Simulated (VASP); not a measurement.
Here is a VASP 6.6.1 calculation.

INCAR

```
ALGO     = Normal         # electronic algorithm
EDIFF    = 1E-6           # SCF threshold, eV
ENCUT    = 500            # plane-wave cutoff, eV
GGA      = PE             # functional
GGA_COMPAT= False        
ISIF     = 2              # what is computed and relaxed
ISMEAR   = 0              # smearing method
LASPH    = True           # aspherical terms in the spheres
LCHARG   = False          # write CHGCAR
LREAL    = False          # projectors in reciprocal space
LWAVE    = False          # write WAVECAR
NBANDS   = 19             # bands
NELM     = 120            # most SCF steps
PREC     = Accurate       # precision mode
SIGMA    = 0.2            # smearing width, eV
```

Contents of KPOINTS:

```
k-points
0
Gamma
  5 5 3
```

POSCAR

```
Al3B2Sb
1.0
    3.6007895835      0.0000000000      0.0000000000
    0.0000000000      3.6007895835      0.0000000000
    0.0000000000      0.0000000000      9.3565865537
Al B Sb
3 2 1
Direct
    0.5000000000      0.5000000000      0.7181841837
    0.5000000000      0.5000000000      0.2818158163
    0.5000000000      0.5000000000      0.0000000000
    0.0000000000      0.0000000000      0.5000000000
    0.5000000000      0.5000000000      0.5000000000
    0.0000000000      0.0000000000      0.0000000000
```

Potentials or basis: VASP PAW PBE potentials, release 64 (Al, B, Sb).

Launch:

```bash
$ cat potpaw_PBE.64/Al/POTCAR potpaw_PBE.64/B/POTCAR potpaw_PBE.64/Sb/POTCAR > POTCAR
$ mpirun -np 1 vasp_std > vasp.out
```

Q: Predict the band gap on the k mesh.

A: Zero (bands 10 and 11 overlap by 1.54 eV).

Q: What does it give for the pressure?

A: 0.4 GPa.

Stress tensor (GPa, compression positive):
```
0.37 0.00 0.00
0.00 0.37 0.00
0.00 0.00 0.47
```

Caveat: spin-orbit coupling is left out, which moves the levels of the heavy elements.

The PBE single point behind this (6 atoms in its input) took 41 s (wall time) on one MPI rank of Intel Xeon (Emerald Rapids). The host was shared, so the time is rough.
